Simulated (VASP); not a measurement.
# ZnSe (F-43m) in VASP: notebook

The runs below take ZnSe through single point, with PBE.

Program: VASP 6.6.1. These are calculated values, not measurements. Logs are shortened: lines on timing, memory, paths and dates and some standing lists are left out, and cuts for length are marked.

## 1. The cell of the first run

The structure is cubic, space group F-43m (No. 216). The conventional cell has a = 5.732 Å, b = 5.732 Å, c = 5.732 Å, α = 90.00°, β = 90.00°, γ = 90.00°. Zn (site symmetry -43m) has 4 Se at 2.48 Å within 3.3 Å. Within 3.3 Å of Se (site symmetry -43m) lie 4 Zn at 2.48 Å.

## 2. Single point, PBE

INCAR reads:

```
SYSTEM = ZnSe
PREC = Accurate ; ENCUT = 500
EDIFF = 1E-6 ; ISMEAR = 0
SIGMA = 0.02 ; LREAL = .FALSE.
LASPH = .TRUE. ; NELM = 120
ALGO = Normal ; ISIF = 2
LWAVE = .FALSE. ; LCHARG = .TRUE.
GGA = PE ; LELF = .TRUE.
LVHAR = .TRUE. ; NBANDS = 16
GGA_COMPAT = .FALSE.
```

KPOINTS reads:

```
Automatic mesh
0
G
  8 8 8
  0 0 0
```

POSCAR reads:

```
ZnSe
1.0
    0.0000000000      2.8659279056      2.8659279056
    2.8659279056      0.0000000000      2.8659279056
    2.8659279056      2.8659279056      0.0000000000
Zn Se
1 1
Direct
    0.0000000000      0.0000000000      0.0000000000
    0.2500000000      0.2500000000      0.2500000000
```

Potentials or basis: VASP PAW PBE potentials, release 64 (Zn, Se).

Command:

```sh
> cat potpaw_PBE.64/Zn/POTCAR potpaw_PBE.64/Se/POTCAR > POTCAR
> mpirun -np 1 vasp_std > vasp.out
```

OUTCAR:

```text
SYSTEM = ZnSe
   PREC = Accurate
   ENCUT = 500
   EDIFF = 1E-6
   ISMEAR = 0
   LREAL = .FALSE.
   LASPH = .TRUE.
   NELM = 120
   ISIF = 2
   GGA = PE

 ion  position               nearest neighbor table
   1  0.000  0.000  0.000-   2 2.48   2 2.48   2 2.48   2 2.48
   2  0.250  0.250  0.250-   1 2.48   1 2.48   1 2.48   1 2.48

  LATTYP: Found a face centered cubic cell.
 ALAT       =     5.7318558112

  Lattice vectors:

 A1 = (   0.0000000000,   2.8659279056,   2.8659279056)
 A2 = (   2.8659279056,   0.0000000000,   2.8659279056)
 A3 = (   2.8659279056,   2.8659279056,   0.0000000000)

Analysis of symmetry for initial positions (statically):
=====================================================================
 Subroutine PRICEL returns:
 Original cell was already a primitive cell.

 Routine SETGRP: Setting up the symmetry group for a
 face centered cubic supercell.

 Subroutine GETGRP returns: Found 24 space group operations
 (whereof 24 operations were pure point group operations)
 out of a pool of 48 trial point group operations.

The static configuration has the point symmetry T_d .

Analysis of symmetry for dynamics (positions and initial velocities):
=====================================================================
 Subroutine PRICEL returns:
 Original cell was already a primitive cell.

 Routine SETGRP: Setting up the symmetry group for a
 face centered cubic supercell.

 Subroutine GETGRP returns: Found 24 space group operations
 (whereof 24 operations were pure point group operations)
 out of a pool of 48 trial point group operations.

The dynamic configuration has the point symmetry T_d .

 Subroutine INISYM returns: Found 24 space group operations
 (whereof 24 operations are pure point group operations),
 and found     1 'primitive' translations

----------------------------------------------------------------------------------------

                                     Primitive cell

  volume of cell :      47.0788

  direct lattice vectors                    reciprocal lattice vectors
     0.000000000  2.865927906  2.865927906    -0.174463565  0.174463565  0.174463565
     2.865927906  0.000000000  2.865927906     0.174463565 -0.174463565  0.174463565
     2.865927906  2.865927906  0.000000000     0.174463565  0.174463565 -0.174463565

  length of vectors
     4.053034113  4.053034113  4.053034113     0.302179759  0.302179759  0.302179759

  position of ions in fractional coordinates (direct lattice)
     0.000000000  0.000000000  0.000000000
     0.250000000  0.250000000  0.250000000

  ion indices of the primitive-cell ions
   primitive index   ion index
                 1           1
                 2           2

----------------------------------------------------------------------------------------

 KPOINTS: Automatic mesh

Automatic generation of k-mesh.
 Grid dimensions read from file:
 generate k-points for:    8    8    8

 Generating k-lattice:

  Cartesian coordinates                     Fractional coordinates (reciprocal lattice)
    -0.021807946  0.021807946  0.021807946     0.125000000  0.000000000  0.000000000
     0.021807946 -0.021807946  0.021807946     0.000000000  0.125000000  0.000000000
     0.021807946  0.021807946 -0.021807946     0.000000000  0.000000000  0.125000000

  Length of vectors
     0.037772470  0.037772470  0.037772470

  Shift w.r.t. Gamma in fractional coordinates (k-lattice)
     0.000000000  0.000000000  0.000000000

 Subroutine IBZKPT returns following result:
 ===========================================

 Found     29 irreducible k-points:

 Following reciprocal coordinates:
            Coordinates               Weight
  0.000000  0.000000  0.000000      1.000000
  0.125000  0.000000  0.000000      8.000000
  0.250000  0.000000  0.000000      8.000000
  0.375000  0.000000  0.000000      8.000000
  0.500000  0.000000  0.000000      4.000000
  0.125000  0.125000  0.000000      6.000000
[... 16 lines left out ...]
  0.500000  0.250000  0.125000     48.000000
 -0.375000  0.250000  0.125000     24.000000
 [... further k-points ...]
   k-points           NKPTS =     29   k-points in BZ     NKDIM =     29   number of bands    NBANDS=     16
   number of dos      NEDOS =    301   number of ions     NIONS =      2
   total plane-waves  NPLWV =  27000
   dimension x,y,z NGX =    30 NGY =   30 NGZ =   30
   dimension x,y,z NGXF=    60 NGYF=   60 NGZF=   60
   ions per type =               1   1
   NGX,Y,Z   is equivalent  to a cutoff of  12.31, 12.31, 12.31 a.u.
   NGXF,Y,Z  is equivalent  to a cutoff of  24.61, 24.61, 24.61 a.u.
 SYSTEM =  ZnSe
   PREC   = accura    normal or accurate (medium, high low for compatibility)
   ISTART =      0    job   : 0-new  1-cont  2-samecut
   ICHARG =      2    charge: 1-file 2-atom 10-const
   ISPIN  =      1    spin polarized calculation?
   LNONCOLLINEAR =      F non collinear calculations
   LSORBIT =      F    spin-orbit coupling
   LASPH  =      T    aspherical Exc in radial PAW
   ENCUT  =  500.0 eV  36.75 Ry    6.06 a.u.   7.39  7.39  7.39*2*pi/ulx,y,z
   NELM   =    120;   NELMIN=  2; NELMDL= -5     # of ELM steps
   EDIFF  = 0.1E-05   stopping-criterion for ELM
   LREAL  =      F    real-space projection
   EDIFFG = 0.1E-04   stopping-criterion for IOM
   NSW    =      0    number of steps for IOM
   IBRION =     -1    ionic relax: 0-MD 1-quasi-New 2-CG
   NFREE  =      0    steps in history (QN), initial steepest desc. (CG)
   ISIF   =      2    stress and relaxation
   ISYM   =      2    0-nonsym 1-usesym 2-fastsym
   POTIM  = 0.5000    time-step for ionic-motion
   TEBEG  =    0.0;   TEEND  =   0.0 temperature during run
   PSTRESS=    0.0 pullay stress
   NELECT =      18.0000    total number of electrons
   NUPDOWN=      -1.0000    fix difference up-down
   EMIN   =  10.00;   EMAX   =-10.00  energy-range for DOS
   EFERMI =   0.00;   METHOD = LEGACY
   ISMEAR =     0;   SIGMA  =   0.02  broadening in eV -4-tet -1-fermi 0-gaus
   EFERMI_NEDOS =   21; number of points for ismear=-14 and -15
   IALGO  =     38    algorithm
   IMIX   =      4    mixing-type and parameters
     AMIX     =   0.40;   BMIX     =  1.00
     AMIX_MAG =   1.60;   BMIX_MAG =  1.00
  volume/ion in A,a.u.               =      23.54       158.85
  Fermi-wavevector in a.u.,A,eV,Ry     =   1.188202  2.245377 19.209043  1.411825
  Thomas-Fermi vector in A             =   2.324337
   LORBIT       =      0    0 simple, 1 ext, 2 COOP (PROOUT), +10 PAW based schemes
   GGA     = PE    functional components
   LHFCALC =     F    Hartree Fock is set to
   AEXX    =    0.0000 exact exchange contribution
   IVDW    =     0    specifies the selected vdW correction
   LEPSILON=     F    determine dielectric tensor
   LRPA    =     F    only Hartree local field effects (RPA)
 non-spin polarized calculation
 Gauss-broadening in eV      SIGMA  =   0.02
  energy-cutoff  :      500.00
  volume of cell :       47.08
 maximum number of plane-waves:      1243
 NGX is ok and might be reduce to    30

 number of electron      18.0000017 magnetization

 Free energy of the ion-electron system (eV)
  ---------------------------------------------------
  ext. energy  EPLUGINS =         0.00000000
  ---------------------------------------------------
  free energy    TOTEN  =        -6.03229849 eV

  energy without entropy =       -6.03229849  energy(sigma->0) =       -6.03229849

 E-fermi :   1.4152     XC(G=0):  -9.1680

 val. band max:        1.3290064144   @ k =   0.0000   0.0000   0.0000
 cond. band min:       2.4845251084   @ k =   0.0000   0.0000   0.0000
 fundamental gap:      1.1555186939
 Fermi energy:         1.4152080011

 k-point     1 :       0.0000    0.0000    0.0000
  band No.  band energies     occupation
      1     -11.7189      2.00000
      2      -5.0998      2.00000
      3      -5.0998      2.00000
      4      -5.0998      2.00000
      5      -4.7600      2.00000
      6      -4.7600      2.00000
[... 8 lines left out ...]
     15      12.7184      0.00000
     16      12.7184      0.00000

 k-point     2 :       0.1250    0.0000    0.0000
  band No.  band energies     occupation
      1     -11.6248      2.00000
      2      -5.0910      2.00000
      3      -5.0851      2.00000
      4      -5.0851      2.00000
      5      -4.7612      2.00000
      6      -4.7612      2.00000
[... 8 lines left out ...]
     15      11.9642      0.00000
     16      11.9858      0.00000

 k-point     3 :       0.2500    0.0000    0.0000
  band No.  band energies     occupation
      1     -11.3811      2.00000
      2      -5.0529      2.00000
      3      -5.0529      2.00000
      4      -5.0327      2.00000
      5      -4.7598      2.00000
      6      -4.7598      2.00000
[... 8 lines left out ...]
     15      11.7283      0.00000
     16      11.9866      0.00000

 k-point     4 :       0.3750    0.0000    0.0000
  band No.  band energies     occupation
      1     -11.1093      2.00000
      2      -5.0270      2.00000
      3      -5.0270      2.00000
      4      -4.8460      2.00000
      5      -4.7501      2.00000
      6      -4.7501      2.00000
[... 8 lines left out ...]
     15      12.7968      0.00000
     16      12.7968      0.00000

 k-point     5 :       0.5000    0.0000    0.0000
  band No.  band energies     occupation
      1     -10.9864      2.00000
      2      -5.0186      2.00000
      3      -5.0186      2.00000
      4      -4.7432      2.00000
      5      -4.7432      2.00000
      6      -4.6132      2.00000
[... 8 lines left out ...]
     15      14.2958      0.00000
     16      14.2958      0.00000

 k-point     6 :       0.1250    0.1250    0.0000
  band No.  band energies     occupation
      1     -11.5933      2.00000
      2      -5.1045      2.00000
      3      -5.0720      2.00000
      4      -5.0720      2.00000
      5      -4.7702      2.00000
      6      -4.7535      2.00000
[... 8 lines left out ...]
     15      12.4108      0.00000
     16      12.9358      0.00000

 k-point     7 :       0.2500    0.1250    0.0000
  band No.  band energies     occupation
      1     -11.3988      2.00000
      2      -5.0849      2.00000
      3      -5.0378      2.00000
      4      -5.0326      2.00000
      5      -4.7749      2.00000
      6      -4.7477      2.00000
[... 8 lines left out ...]
     15      12.8011      0.00000
     16      13.3136      0.00000

 k-point     8 :       0.3750    0.1250    0.0000
  band No.  band energies     occupation
      1     -11.1325      2.00000
      2      -5.0367      2.00000
      3      -5.0076      2.00000
      4      -4.9239      2.00000
      5      -4.7562      2.00000
      6      -4.7411      2.00000
[... 8 lines left out ...]
     15      12.9961      0.00000
     16      13.5223      0.00000

 k-point     9 :       0.5000    0.1250    0.0000
  band No.  band energies     occupation
      1     -10.9537      2.00000
      2      -5.0165      2.00000
      3      -4.9971      2.00000
      4      -4.7790      2.00000
      5      -4.7414      2.00000
      6      -4.6265      2.00000
[... 8 lines left out ...]
     15      13.6027      0.00000
     16      14.3129      0.00000
[... 172 lines left out ...]
 k-point    19 :       0.5000    0.3750    0.0000
  band No.  band energies     occupation
      1     -10.7787      2.00000
      2      -5.0347      2.00000
      3      -4.8891      2.00000
      4      -4.8727      2.00000
      5      -4.7236      2.00000
      6      -4.6070      2.00000
[... 8 lines left out ...]
     15      14.8097      0.00000
     16      15.3913      0.00000

 k-point    20 :      -0.3750    0.3750    0.0000
  band No.  band energies     occupation
      1     -10.7572      2.00000
      2      -5.0090      2.00000
      3      -4.9073      2.00000
      4      -4.8274      2.00000
      5      -4.7401      2.00000
      6      -4.5174      2.00000
[... 8 lines left out ...]
     15      13.2407      0.00000
     16      16.3941      0.00000

 k-point    21 :       0.5000    0.5000    0.0000
  band No.  band energies     occupation
      1     -10.7384      2.00000
      2      -5.0512      2.00000
      3      -4.8675      2.00000
      4      -4.8675      2.00000
      5      -4.7158      2.00000
      6      -4.5930      2.00000
[... 8 lines left out ...]
     15      15.1575      0.00000
     16      15.6030      0.00000

 k-point    22 :       0.3750    0.2500    0.1250
  band No.  band energies     occupation
      1     -11.1910      2.00000
      2      -5.0523      2.00000
      3      -5.0045      2.00000
      4      -4.9753      2.00000
      5      -4.7722      2.00000
      6      -4.7372      2.00000
[... 8 lines left out ...]
     15      13.4759      0.00000
     16      14.5911      0.00000

 k-point    23 :       0.5000    0.2500    0.1250
  band No.  band energies     occupation
      1     -10.9646      2.00000
      2      -5.0084      2.00000
      3      -4.9819      2.00000
      4      -4.8532      2.00000
      5      -4.7481      2.00000
      6      -4.6963      2.00000
[... 8 lines left out ...]
     15      13.7683      0.00000
     16      14.8883      0.00000

 k-point    24 :      -0.3750    0.2500    0.1250
  band No.  band energies     occupation
      1     -10.8644      2.00000
      2      -5.0014      2.00000
      3      -4.9693      2.00000
      4      -4.7870      2.00000
      5      -4.7530      2.00000
      6      -4.5662      2.00000
[... 8 lines left out ...]
     15      13.9523      0.00000
     16      14.7434      0.00000

 [... further k-points ...]

------------------------ aborting loop because EDIFF is reached ----------------------------------------

  FORCE on cell =-STRESS in cart. coord.  units (eV):
  Direction    XX          YY          ZZ          XY          YZ          ZX
  --------------------------------------------------------------------------------------
  -------------------------------------------------------------------------------------
  Total        0.0689125      0.0689125      0.0689125      0.0000000      0.0000000     -0.0000000
  in kB        2.3452145      2.3452145      2.3452145      0.0000000      0.0000000     -0.0000000
  external PRESSURE =       2.3452145 kB  Pullay stress =       0.0000000 kB

 VOLUME and BASIS-vectors are now :
 -----------------------------------------------------------------------------
  energy-cutoff  :      500.00
  volume of cell :       47.08
      direct lattice vectors                 reciprocal lattice vectors
     0.000000000  2.865927906  2.865927906    -0.174463565  0.174463565  0.174463565
     2.865927906  0.000000000  2.865927906     0.174463565 -0.174463565  0.174463565
     2.865927906  2.865927906  0.000000000     0.174463565  0.174463565 -0.174463565

 POSITION                                       TOTAL-FORCE (eV/Angst)
 -----------------------------------------------------------------------------------
      0.00000      0.00000      0.00000        -0.000000     -0.000000     -0.000000
      1.43296      1.43296      1.43296         0.000000      0.000000      0.000000
 -----------------------------------------------------------------------------------
    total drift:                               -0.000000     -0.000000     -0.000001

  FREE ENERGIE OF THE ION-ELECTRON SYSTEM (eV)
  ---------------------------------------------------
  free  energy   TOTEN  =        -6.0322984885 eV

  energy  without entropy=       -6.0322984885  energy(sigma->0) =       -6.03229849
```

Wall time 41 s (1 thread of Intel Xeon 8481C, shared host); peak memory 0.17 GiB.

Results:

```yaml
Free_energy: -6.0323 eV
Pressure: 0.2 GPa
Band_gap_on_the_k_mesh: 1.16 eV
```

## 3. Single point, PBE

This run uses another cell than the first one, of 24.77 Å³/atom.

INCAR reads:

```
ALGO = Normal
EDIFF = 1E-6
ENCUT = 500
GGA = PE
GGA_COMPAT = F
ISIF = 2
ISMEAR = 0
LASPH = T
LCHARG = F
LREAL = F
LWAVE = F
NBANDS = 16
NELM = 120
PREC = Accurate
SIGMA = 0.02
```

KPOINTS reads:

```
k-points
0
Gamma
  8 8 8
```

POSCAR reads:

```
ZnSe
1.0
    0.0000000000      2.9150000000      2.9150000000
    2.9150000000      0.0000000000      2.9150000000
    2.9150000000      2.9150000000      0.0000000000
Zn Se
1 1
Direct
    0.0000000000      0.0000000000      0.0000000000
    0.2500000000      0.2500000000      0.2500000000
```

Potentials or basis: VASP PAW PBE potentials, release 64 (Zn, Se).

Command:

```sh
> cat potpaw_PBE.64/Zn/POTCAR potpaw_PBE.64/Se/POTCAR > POTCAR
> mpirun -np 1 vasp_std > vasp.out
```

It took 38 s on 1 thread of Intel Xeon (Emerald Rapids), shared host; peak memory 0.17 GiB.

It converged, with:

```yaml
Free_energy: -6.0148 eV
Pressure: -2.4 GPa
Band_gap_on_the_k_mesh: 0.96 eV
```

Levels at points of the mesh, in eV from the valence-band top:
| k point | band 7 | band 8 | band 9 | band 10 | band 11 | band 12 |
| --- | --- | --- | --- | --- | --- | --- |
| (0.00, 0.00, 0.00) | 0.00 | 0.00 | 0.00 | 0.96 | 5.82 | 5.82 |
| (0.50, 0.00, 0.00) | -4.71 | -0.75 | -0.75 | 2.39 | 6.38 | 6.38 |
| (0.50, 0.50, 0.00) | -4.39 | -1.90 | -1.90 | 3.17 | 3.44 | 10.15 |
